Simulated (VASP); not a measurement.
A run of VASP 6.6.1 is set up as follows.

Contents of INCAR:

```
PREC = Accurate
ENCUT = 500
EDIFF = 1E-6
ISMEAR = 0
SIGMA = 0.1
LREAL = False
LASPH = True
NELM = 120
ALGO = Normal
ISIF = 2
LWAVE = False
LCHARG = True
GGA = PE
LELF = True
LVHAR = True
NBANDS = 18
GGA_COMPAT = False
```

The input KPOINTS:

```
regular mesh
0
Gamma
  4 4 4
```

File POSCAR:

```
Al3Pd
1.0
    4.0261111134     -0.0217623859     -0.0221883929
   -0.0217623859      3.9215980308      0.0236666339
   -0.0221883929      0.0236666339      3.9853406024
Al Pd
3 1
Direct
   -0.0134905822      0.5110067534      0.5066749913
    0.5104671937      0.0047700051      0.4980923938
    0.4691234100      0.5057713553      0.0056699637
    0.0094450547     -0.0011650214      0.0071644243
```

Potentials or basis: VASP PAW PBE potentials, release 64 (Al, Pd).

Run with:

```console
$ cat potpaw_PBE.64/Al/POTCAR potpaw_PBE.64/Pd/POTCAR > POTCAR
$ mpirun -np 1 vasp_std > vasp.out
```

Q: What does it give for the largest force?

A: 0.391 eV/Å.

Q: What does it give for the pressure?

A: -0.8 GPa.

Forces in eV/Å, atoms in the order of the input:
```
Al   0.042 -0.105 -0.007
Al  -0.288  0.072  0.138
Al   0.382 -0.025 -0.083
Pd  -0.135  0.059 -0.049
```

Caveat: the k points lie up to 0.40 Å⁻¹ apart.

Time and hardware: the PBE single point behind this (4 atoms in its input) needed 12 s of wall time on one MPI rank of Intel Xeon 6975P-C (Granite Rapids). The host was shared with other jobs, which can slow a run.
